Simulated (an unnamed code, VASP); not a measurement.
Two plane-wave programs on Rh

```
Rh
1.0
     0.00000    1.88253    1.88253
     1.90155   -0.01902    1.90155
     1.90155    1.90155   -0.01902
Rh
1
Cartesian
  0.0000 0.0000 0.0000
```

Change from the starting cell: strain -0.0200 x Voigt [0, 0, 0, 1, 0, 0], atoms carried along.

Alike in both runs: task single point; functional PBE; k mesh 22 × 22 × 22; occupations gaussian, width 0.15 eV; no spin polarisation.

|  | VASP | unnamed code |
| --- | --- | --- |
| version | VASP 6.6.1 | unnamed code |
| potentials or method | VASP PAW PBE potentials, release 64 (Rh_pv) | scalar-relativistic, plane waves, PAW |
| plane-wave cutoff (eV) | 520 | 420 |
| valence electrons in the cell | 15 | 17 |

```tsv
	VASP	unnamed code	unnamed code less VASP
gap on the k mesh at the Fermi level (eV)	none	none	-
pressure (GPa)	6.0	6.0	-0.01
traceless stress, the component that is largest in VASP (GPa)	4.07	4.07	0.000
```

A gap of «none» marks a metal or a gap that the smearing closes. VASP's potentials hold 15 valence electrons a cell and the unnamed code's 17, so a difference there can come from the potentials and not from the codes.
